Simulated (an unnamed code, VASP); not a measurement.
AlN: VASP beside the unnamed code

INCAR

```
SYSTEM = AlN
PREC = Accurate
ENCUT = 520
EDIFF = 1E-6
ISMEAR = 0
SIGMA = 0.05
LREAL = .False.
LASPH = .True.
NELM = 120
ALGO = Normal
ISIF = 2
LWAVE = .False.
LCHARG = .False.
LDIPOL = .True.
IDIPOL = 3
DIPOL = 0.5 0.5 0.409
GGA = PE
IVDW = 12
NBANDS = 16
GGA_COMPAT = .False.
NELMDL = -8
```

Contents of KPOINTS:

```
Automatic mesh
0
Gamma
  9 9 1
  0 0 0
```

File POSCAR:

```
AlN
1.0
    3.1210850460      0.0000000000      0.0000000000
   -1.5605425230      2.7029389372      0.0000000000
    0.0000000000      0.0000000000     17.5000000000
Al N
2 2
Direct
    0.3333333333      0.6666666667      0.2571428571
    0.6666666667      0.6666666667      0.5600000000
    0.6666666667      0.3333333333      0.2571428571
    1.0000000000      0.3333333333      0.5600000000
```

Input for the unnamed code:

```yaml
crystal:
  lattice:
    - [3.121085046, 0.0, 0.0]
    - [-1.560542523, 2.7029389372, 0.0]
    - [0.0, 0.0, 17.5]
  atoms:
    - { symbol: Al, position: [0.3333333333, 0.6666666667, 0.2571428571] }
    - { symbol: "N", position: [0.6666666667, 0.3333333333, 0.2571428571] }
    - { symbol: Al, position: [0.6666666667, 0.6666666667, 0.56] }
    - { symbol: "N", position: [1.0, 0.3333333333, 0.56] }
basis:
  ecutwfc: 420
kpoints:
  mp_grid: { grid: [9, 9, 1] }
hamiltonian:
  xc: pbe
  pseudopotentials: { kind: paw, paw: { folder: soft_1 } }
  dispersion: d3bj
scf:
  occupations: { method: gaussian, width: 0.05 }
output:
  forces: true
  eigenvalues: true
efield:
  axis: 3
  dipole_correction: true
  ramp_width: 0.04
```

Alike in both runs: task single point; functional PBE; dispersion D3(BJ); k mesh 9 × 9 × 1; occupations gaussian, width 0.05 eV; no spin polarisation.

|  | VASP | unnamed code |
| --- | --- | --- |
| version | VASP 6.6.1 | unnamed code |
| potentials or method | VASP PAW PBE potentials, release 64 (Al, N), cutoff 520 eV | scalar-relativistic, plane waves, PAW |
| valence electrons in the cell | 16 | 16 |

|  | VASP | unnamed code | unnamed code less VASP |
| --- | --- | --- | --- |
| gap on the k mesh at the Fermi level (eV) | 2.61 | 2.61 | -0.001 |
| least direct gap on the mesh (eV) | 3.33 | 3.33 | -0.003 |
| rms of the force components (eV/Å) | 0.014 | 0.014 | +0.0001 |

Run times:

|  | VASP | unnamed code |
| --- | --- | --- |
| wall time | not given | 9.6 s |
| run on | 1 core | 1 thread |
| processor | Intel Xeon Platinum 8488C (Sapphire Rapids) | Arm Neoverse V1 |
| launch command | `mpirun -np 1 vasp_std > vasp.out` | `dft run input.yaml --threads 1 --pin off --max-ram 3072MiB --backend cpu --events-out ev --progress --plain --runs-dir out` |

Each run was timed once on a shared host, so it is rough. A run may also have computed things that aren't shown. The unnamed code was a development build.
